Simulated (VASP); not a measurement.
# SrMg in VASP: further runs

Runs on SrMg. Level: LDA. Tasks: single point.

Everything below comes from runs of VASP 6.6.1. Logs are shortened: lines on timing, memory, paths and dates and some standing lists are left out, and cuts for length are marked.

### 1 The cell of the first run

The typed cell holds 2 atoms: a = 4.052 Å, b = 4.052 Å, c = 5.589 Å, α = 90.00°, β = 90.00°, γ = 120.00°.

### 2 Single point, LDA

INCAR

```
PREC = Accurate ; ENCUT = 600
EDIFF = 1E-6 ; ISMEAR = -1
SIGMA = 0.02 ; LREAL = False
LASPH = True ; NELM = 120
ALGO = Normal ; ISIF = 2
LWAVE = False ; LCHARG = True
GGA = CA ; LELF = True
LVHAR = True ; NBANDS = 13
GGA_COMPAT = False
```

KPOINTS

```
regular mesh
0
Gamma
  3 3 2
```

POSCAR

```
SrMg
1.0
    4.0516740000      0.0000000000      0.0000000000
   -2.0258370000      3.5088530000      0.0000000000
    0.0000000000      0.0000000000      5.5893800000
Sr Mg
1 1
Direct
    0.0004722906     -0.0004277513     -0.0002051937
    0.6649640511      0.3348753840      0.5007397213
```

Potentials or basis: VASP PAW LDA potentials, release 64 (Sr_sv, Mg).

The run is started by

```console
$ cat potpaw_LDA.64/Sr_sv/POTCAR potpaw_LDA.64/Mg/POTCAR > POTCAR
$ mpirun -np 1 vasp_std > vasp.out
```

OUTCAR:

```text
PREC = Accurate
   ENCUT = 600
   EDIFF = 1E-6
   ISMEAR = -1
   LREAL = False
   LASPH = True
   NELM = 120
   ISIF = 2
   GGA = CA

 ion  position               nearest neighbor table
   1  0.000  1.000  1.000-   2 3.64   2 3.64   2 3.64   2 3.64   2 3.65   2 3.66
   2  0.665  0.335  0.501-   1 3.64   1 3.64   1 3.64   1 3.64   1 3.65   1 3.66

  LATTYP: Found a hexagonal cell.
 ALAT       =     4.0516740000
 C/A-ratio  =     1.3795236241

  Lattice vectors:

 A1 = (   4.0516740000,   0.0000000000,   0.0000000000)
 A2 = (  -2.0258370000,   3.5088530000,   0.0000000000)
 A3 = (   0.0000000000,   0.0000000000,   5.5893800000)

Analysis of symmetry for initial positions (statically):
=====================================================================
 Subroutine PRICEL returns:
 Original cell was already a primitive cell.

 Routine SETGRP: Setting up the symmetry group for a
 hexagonal supercell.

 Subroutine GETGRP returns: Found  1 space group operations
 (whereof  1 operations were pure point group operations)
 out of a pool of 24 trial point group operations.

The static configuration has the point symmetry C_1 .

Analysis of symmetry for dynamics (positions and initial velocities):
=====================================================================
 Subroutine PRICEL returns:
 Original cell was already a primitive cell.

 Routine SETGRP: Setting up the symmetry group for a
 hexagonal supercell.

 Subroutine GETGRP returns: Found  1 space group operations
 (whereof  1 operations were pure point group operations)
 out of a pool of 24 trial point group operations.

The dynamic configuration has the point symmetry C_1 .

 Subroutine INISYM returns: Found  1 space group operations
 (whereof  1 operations are pure point group operations),
 and found     1 'primitive' translations

----------------------------------------------------------------------------------------

                                     Primitive cell

  volume of cell :      79.4627

  direct lattice vectors                    reciprocal lattice vectors
     4.051674000  0.000000000  0.000000000     0.246811565  0.142496708  0.000000000
    -2.025837000  3.508853000  0.000000000     0.000000000  0.284993415  0.000000000
     0.000000000  0.000000000  5.589380000     0.000000000  0.000000000  0.178910720

  length of vectors
     4.051674000  4.051674336  5.589380000     0.284993439  0.284993415  0.178910720

  position of ions in fractional coordinates (direct lattice)
     0.000472291  0.999572249  0.999794806
     0.664964051  0.334875384  0.500739721

  ion indices of the primitive-cell ions
   primitive index   ion index
                 1           1
                 2           2

----------------------------------------------------------------------------------------

 KPOINTS: regular mesh

Automatic generation of k-mesh.
 Grid dimensions read from file:
 generate k-points for:    3    3    2

 Generating k-lattice:

  Cartesian coordinates                     Fractional coordinates (reciprocal lattice)
     0.082270522  0.047498903  0.000000000     0.333333333 -0.000000000  0.000000000
     0.000000000  0.094997805  0.000000000     0.000000000  0.333333333  0.000000000
     0.000000000  0.000000000  0.089455360     0.000000000  0.000000000  0.500000000

  Length of vectors
     0.094997813  0.094997805  0.089455360

  Shift w.r.t. Gamma in fractional coordinates (k-lattice)
     0.000000000  0.000000000  0.000000000

 Subroutine IBZKPT returns following result:
 ===========================================

 Found     10 irreducible k-points:

 Following reciprocal coordinates:
            Coordinates               Weight
  0.000000  0.000000  0.000000      1.000000
  0.333333 -0.000000  0.000000      2.000000
  0.000000  0.333333  0.000000      2.000000
 -0.333333  0.333333  0.000000      2.000000
  0.333333  0.333333  0.000000      2.000000
  0.000000  0.000000  0.500000      1.000000
  0.333333 -0.000000  0.500000      2.000000
  0.000000  0.333333  0.500000      2.000000
 -0.333333  0.333333  0.500000      2.000000
  0.333333  0.333333  0.500000      2.000000
   k-points           NKPTS =     10   k-points in BZ     NKDIM =     10   number of bands    NBANDS=     13
   number of dos      NEDOS =    301   number of ions     NIONS =      2
   total plane-waves  NPLWV =  49152
   dimension x,y,z NGX =    32 NGY =   32 NGZ =   48
   dimension x,y,z NGXF=    64 NGYF=   64 NGZF=   96
   ions per type =               1   1
   NGX,Y,Z   is equivalent  to a cutoff of  13.13, 13.13, 14.28 a.u.
   NGXF,Y,Z  is equivalent  to a cutoff of  26.26, 26.26, 28.55 a.u.
 SYSTEM =  unknown system
   PREC   = accura    normal or accurate (medium, high low for compatibility)
   ISTART =      0    job   : 0-new  1-cont  2-samecut
   ICHARG =      2    charge: 1-file 2-atom 10-const
   ISPIN  =      1    spin polarized calculation?
   LNONCOLLINEAR =      F non collinear calculations
   LSORBIT =      F    spin-orbit coupling
   LASPH  =      T    aspherical Exc in radial PAW
   ENCUT  =  600.0 eV  44.10 Ry    6.64 a.u.   8.09  8.09 11.16*2*pi/ulx,y,z
   NELM   =    120;   NELMIN=  2; NELMDL= -5     # of ELM steps
   EDIFF  = 0.1E-05   stopping-criterion for ELM
   LREAL  =      F    real-space projection
   EDIFFG = 0.1E-04   stopping-criterion for IOM
   NSW    =      0    number of steps for IOM
   IBRION =     -1    ionic relax: 0-MD 1-quasi-New 2-CG
   NFREE  =      0    steps in history (QN), initial steepest desc. (CG)
   ISIF   =      2    stress and relaxation
   ISYM   =      2    0-nonsym 1-usesym 2-fastsym
   POTIM  = 0.5000    time-step for ionic-motion
   TEBEG  =    0.0;   TEEND  =   0.0 temperature during run
   PSTRESS=    0.0 pullay stress
   NELECT =      12.0000    total number of electrons
   NUPDOWN=      -1.0000    fix difference up-down
   EMIN   =  10.00;   EMAX   =-10.00  energy-range for DOS
   EFERMI =   0.00;   METHOD = LEGACY
   ISMEAR =    -1;   SIGMA  =   0.02  broadening in eV -4-tet -1-fermi 0-gaus
   EFERMI_NEDOS =   21; number of points for ismear=-14 and -15
   IALGO  =     38    algorithm
   IMIX   =      4    mixing-type and parameters
     AMIX     =   0.40;   BMIX     =  1.00
     AMIX_MAG =   1.60;   BMIX_MAG =  1.00
  volume/ion in A,a.u.               =      39.73       268.12
  Fermi-wavevector in a.u.,A,eV,Ry     =   0.871795  1.647453 10.340778  0.760026
  Thomas-Fermi vector in A             =   1.990953
   LORBIT       =      0    0 simple, 1 ext, 2 COOP (PROOUT), +10 PAW based schemes
   GGA     = CA    functional components
   LHFCALC =     F    Hartree Fock is set to
   AEXX    =    0.0000 exact exchange contribution
   IVDW    =     0    specifies the selected vdW correction
   LEPSILON=     F    determine dielectric tensor
   LRPA    =     F    only Hartree local field effects (RPA)
 non-spin polarized calculation
  energy-cutoff  :      600.00
  volume of cell :       79.46
 maximum number of plane-waves:      2662
   NGX = 17   NGY = 17   NGZ = 23

 number of electron      12.0000000 magnetization

 Free energy of the ion-electron system (eV)
  ---------------------------------------------------
  ext. energy  EPLUGINS =         0.00000000
  ---------------------------------------------------
  free energy    TOTEN  =        -3.26331577 eV

  energy without entropy =       -3.25176425  energy(sigma->0) =       -3.25754001

 E-fermi :   1.6792     XC(G=0):  -7.8616

 val. band max:        1.6564766272   @ k =   0.3333   0.3333   0.5000
 cond. band min:       1.6858720645   @ k =   0.3333  -0.0000   0.0000
 fundamental gap:      0.0293954373
 Fermi energy:         1.6791763621

 k-point     1 :       0.0000    0.0000    0.0000
  band No.  band energies     occupation
      1     -34.5189      2.00000
      2     -16.6759      2.00000
      3     -16.4869      2.00000
      4     -16.4868      2.00000
      5      -3.2096      2.00000
      6       1.0181      2.00000
      7       1.9572      0.00000
      8       4.0547      0.00000
      9       4.0589      0.00000
     10       5.7450      0.00000
     11       5.7559      0.00000
     12       7.1674      0.00000
     13       8.4406      0.00000

 k-point     2 :       0.3333   -0.0000    0.0000
  band No.  band energies     occupation
      1     -34.5040      2.00000
      2     -16.6889      2.00000
      3     -16.6451      2.00000
      4     -16.5340      2.00000
      5      -1.7700      2.00000
      6       1.6859      0.83415
      7       1.8355      0.00081
      8       2.2455      0.00000
      9       4.7136      0.00000
     10       5.1100      0.00000
     11       5.2994      0.00000
     12       5.4917      0.00000
     13       6.9670      0.00000

 k-point     3 :       0.0000    0.3333    0.0000
  band No.  band energies     occupation
      1     -34.5040      2.00000
      2     -16.6889      2.00000
      3     -16.6451      2.00000
      4     -16.5340      2.00000
      5      -1.7700      2.00000
      6       1.6859      0.83356
      7       1.8357      0.00080
      8       2.2454      0.00000
      9       4.7138      0.00000
     10       5.1098      0.00000
     11       5.2995      0.00000
     12       5.4912      0.00000
     13       6.9669      0.00000
[... 81 lines left out ...]
 k-point     9 :      -0.3333    0.3333    0.5000
  band No.  band energies     occupation
      1     -34.5039      2.00000
      2     -16.6878      2.00000
      3     -16.6522      2.00000
      4     -16.5336      2.00000
      5      -1.1319      2.00000
      6       0.1785      2.00000
      7       2.2823      0.00000
      8       2.5894      0.00000
      9       4.2358      0.00000
     10       4.2370      0.00000
     11       5.8437      0.00000
     12       6.2788      0.00000
     13       7.6221      0.00000

 k-point    10 :       0.3333    0.3333    0.5000
  band No.  band energies     occupation
      1     -34.4964      2.00000
      2     -16.6741      2.00000
      3     -16.6709      2.00000
      4     -16.6356      2.00000
      5       0.2552      2.00000
      6       1.1798      2.00000
      7       1.6565      1.51352
      8       2.1122      0.00000
      9       2.4613      0.00000
     10       3.8019      0.00000
     11       6.3152      0.00000
     12       6.6942      0.00000
     13       6.7505      0.00000

------------------------ aborting loop because EDIFF is reached ----------------------------------------

  FORCE on cell =-STRESS in cart. coord.  units (eV):
  Direction    XX          YY          ZZ          XY          YZ          ZX
  --------------------------------------------------------------------------------------
  -------------------------------------------------------------------------------------
  Total       -0.0261250     -0.0007174     -2.2840185      0.0235261      0.0001237     -0.0002294
  in kB       -0.5267493     -0.0144643    -46.0518298      0.4743481      0.0024948     -0.0046256
  external PRESSURE =     -15.5310145 kB  Pullay stress =       0.0000000 kB

 VOLUME and BASIS-vectors are now :
 -----------------------------------------------------------------------------
  energy-cutoff  :      600.00
  volume of cell :       79.46
      direct lattice vectors                 reciprocal lattice vectors
     4.051674000  0.000000000  0.000000000     0.246811565  0.142496708  0.000000000
    -2.025837000  3.508853000  0.000000000     0.000000000  0.284993415  0.000000000
     0.000000000  0.000000000  5.589380000     0.000000000  0.000000000  0.178910720

 POSITION                                       TOTAL-FORCE (eV/Angst)
 -----------------------------------------------------------------------------------
     -2.02306      3.50735      5.58823        -0.010551      0.005685      0.004857
      2.01581      1.17503      2.79882         0.010551     -0.005685     -0.004857
 -----------------------------------------------------------------------------------
    total drift:                               -0.000007      0.000004      0.000002

  FREE ENERGIE OF THE ION-ELECTRON SYSTEM (eV)
  ---------------------------------------------------
  free  energy   TOTEN  =        -3.2633157659 eV

  energy  without entropy=       -3.2517642473  energy(sigma->0) =       -3.25754001
```

Run time: 8.7 s. Hardware: 1 thread of Intel Xeon (Emerald Rapids), shared host; peak memory 0.18 GiB.

Results:

- Free energy: -3.2633 eV
- Pressure: -1.6 GPa
- Largest force: 0.013 eV/Å
- Band gap on the k mesh: zero (bands 6 and 7 overlap by 0.47 eV)

Forces in eV/Å, atoms in the order of the input:
```
Sr  -0.011  0.006  0.005
Mg   0.011 -0.006 -0.005
```

Caveat: the k points lie up to 0.60 Å⁻¹ apart.

### 3 Single point, LDA

INCAR

```
SYSTEM = SrMg
ALGO = Normal
EDIFF = 1E-6
ENCUT = 600
GGA_COMPAT = .FALSE.
ISIF = 2
ISMEAR = -1
LASPH = .TRUE.
LCHARG = .FALSE.
LREAL = .FALSE.
LWAVE = .FALSE.
NBANDS = 13
NELM = 120
PREC = Accurate
SIGMA = 0.02
```

KPOINTS

```
k-points
0
G
  3 3 2
  0 0 0
```

POSCAR

```
SrMg
1.0
    4.0516740000      0.0000000000      0.0000000000
   -2.0258370000      3.5088530000      0.0000000000
    0.0000000000      0.0000000000      5.5893800000
Sr Mg
1 1
Direct
    0.0001574518     -0.0001426033     -0.0000684085
    0.6660990500      0.3338474209      0.5002466139
```

Potentials or basis: VASP PAW LDA potentials, release 64 (Sr_sv, Mg).

The run is started by

```console
$ cat potpaw_LDA.64/Sr_sv/POTCAR potpaw_LDA.64/Mg/POTCAR > POTCAR
$ mpirun -np 1 vasp_std > vasp.out
```

OUTCAR:

```text
SYSTEM = SrMg
   EDIFF = 1E-6
   ENCUT = 600
   ISIF = 2
   ISMEAR = -1
   LASPH = .TRUE.
   LREAL = .FALSE.
   NELM = 120
   PREC = Accurate

 ion  position               nearest neighbor table
   1  0.000  1.000  1.000-   2 3.64   2 3.64   2 3.64   2 3.64   2 3.65   2 3.65
   2  0.666  0.334  0.500-   1 3.64   1 3.64   1 3.64   1 3.64   1 3.65   1 3.65

  LATTYP: Found a hexagonal cell.
 ALAT       =     4.0516740000
 C/A-ratio  =     1.3795236241

  Lattice vectors:

 A1 = (   4.0516740000,   0.0000000000,   0.0000000000)
 A2 = (  -2.0258370000,   3.5088530000,   0.0000000000)
 A3 = (   0.0000000000,   0.0000000000,   5.5893800000)

Analysis of symmetry for initial positions (statically):
=====================================================================
 Subroutine PRICEL returns:
 Original cell was already a primitive cell.

 Routine SETGRP: Setting up the symmetry group for a
 hexagonal supercell.

 Subroutine GETGRP returns: Found  1 space group operations
 (whereof  1 operations were pure point group operations)
 out of a pool of 24 trial point group operations.

The static configuration has the point symmetry C_1 .

Analysis of symmetry for dynamics (positions and initial velocities):
=====================================================================
 Subroutine PRICEL returns:
 Original cell was already a primitive cell.

 Routine SETGRP: Setting up the symmetry group for a
 hexagonal supercell.

 Subroutine GETGRP returns: Found  1 space group operations
 (whereof  1 operations were pure point group operations)
 out of a pool of 24 trial point group operations.

The dynamic configuration has the point symmetry C_1 .

 Subroutine INISYM returns: Found  1 space group operations
 (whereof  1 operations are pure point group operations),
 and found     1 'primitive' translations

----------------------------------------------------------------------------------------

                                     Primitive cell

[... 103 lines left out ...]
   IVDW    =     0    specifies the selected vdW correction
   LEPSILON=     F    determine dielectric tensor
   LRPA    =     F    only Hartree local field effects (RPA)
 non-spin polarized calculation
  energy-cutoff  :      600.00
  volume of cell :       79.46
 maximum number of plane-waves:      2662
   NGX = 17   NGY = 17   NGZ = 23

 number of electron      12.0000000 magnetization

 Free energy of the ion-electron system (eV)
  ---------------------------------------------------
  ext. energy  EPLUGINS =         0.00000000
  ---------------------------------------------------
  free energy    TOTEN  =        -3.26340491 eV

  energy without entropy =       -3.25185560  energy(sigma->0) =       -3.25763025

 E-fermi :   1.6792     XC(G=0):  -7.8616

 val. band max:        1.6564612377   @ k =   0.3333   0.3333   0.5000
 cond. band min:       1.6860658769   @ k =   0.3333  -0.0000   0.0000
 fundamental gap:      0.0296046392
 Fermi energy:         1.6791966243

 k-point     1 :       0.0000    0.0000    0.0000
  band No.  band energies     occupation
      1     -34.5189      2.00000
      2     -16.6759      2.00000
      3     -16.4869      2.00000
      4     -16.4869      2.00000
      5      -3.2096      2.00000
      6       1.0182      2.00000
      7       1.9572      0.00000
      8       4.0562      0.00000
      9       4.0576      0.00000
     10       5.7487      0.00000
     11       5.7524      0.00000
     12       7.1676      0.00000
     13       8.4431      0.00000
[... 130 lines left out ...]
  band No.  band energies     occupation
      1     -34.4964      2.00000
      2     -16.6740      2.00000
      3     -16.6709      2.00000
      4     -16.6356      2.00000
      5       0.2552      2.00000
      6       1.1798      2.00000
      7       1.6565      1.51417
      8       2.1122      0.00000
      9       2.4614      0.00000
     10       3.8019      0.00000
     11       6.3153      0.00000
     12       6.6943      0.00000
     13       6.7506      0.00000

------------------------ aborting loop because EDIFF is reached ----------------------------------------

  FORCE on cell =-STRESS in cart. coord.  units (eV):
  Direction    XX          YY          ZZ          XY          YZ          ZX
  --------------------------------------------------------------------------------------
  -------------------------------------------------------------------------------------
  Total       -0.0175123     -0.0090403     -2.2846644      0.0078410      0.0000139     -0.0000248
  in kB       -0.3530949     -0.1822764    -46.0648535      0.1580943      0.0002794     -0.0004993
  external PRESSURE =     -15.5334083 kB  Pullay stress =       0.0000000 kB

 VOLUME and BASIS-vectors are now :
 -----------------------------------------------------------------------------
  energy-cutoff  :      600.00
  volume of cell :       79.46
      direct lattice vectors                 reciprocal lattice vectors
     4.051674000  0.000000000  0.000000000     0.246811565  0.142496708  0.000000000
    -2.025837000  3.508853000  0.000000000     0.000000000  0.284993415  0.000000000
     0.000000000  0.000000000  5.589380000     0.000000000  0.000000000  0.178910720

 POSITION                                       TOTAL-FORCE (eV/Angst)
 -----------------------------------------------------------------------------------
     -2.02491      3.50835      5.58900        -0.003540      0.001910      0.001619
      2.02250      1.17142      2.79607         0.003540     -0.001910     -0.001619
 -----------------------------------------------------------------------------------
    total drift:                               -0.000004      0.000003     -0.000001

  FREE ENERGIE OF THE ION-ELECTRON SYSTEM (eV)
  ---------------------------------------------------
  free  energy   TOTEN  =        -3.2634049098 eV

  energy  without entropy=       -3.2518556000  energy(sigma->0) =       -3.25763025
```

stdout:

```text
POSCAR found type information on POSCAR SrMg
 POSCAR found :  2 types and       2 ions
 scaLAPACK will be used
 LDA part: xc-table for (Slater(with rela. corr.)+CA(PZ))
 , standard interpolation
 POSCAR, INCAR and KPOINTS ok, starting setup
 FFT: planning ... GRIDC
 FFT: planning ... GRID_SOFT
 FFT: planning ... GRID
 WAVECAR not read
 entering main loop
```

It took 11 s on 1 thread of Intel Xeon 8481C, shared host; peak memory 0.18 GiB.

What came out:

- Free energy: -3.2634 eV
- Pressure: -1.6 GPa
- Largest force: 0.004 eV/Å
- Band gap on the k mesh: zero (bands 6 and 7 overlap by 0.47 eV)

Forces in eV/Å, atoms in the order of the input:
```
Sr  -0.004  0.002  0.002
Mg   0.004 -0.002 -0.002
```

Stress tensor (GPa, compression positive):
```
-0.04  0.02  0.00
 0.02 -0.02  0.00
 0.00  0.00 -4.61
```

Caveat: the k points lie up to 0.60 Å⁻¹ apart.

The gap in the log of VASP goes by the Fermi energy; the results here count the filled bands.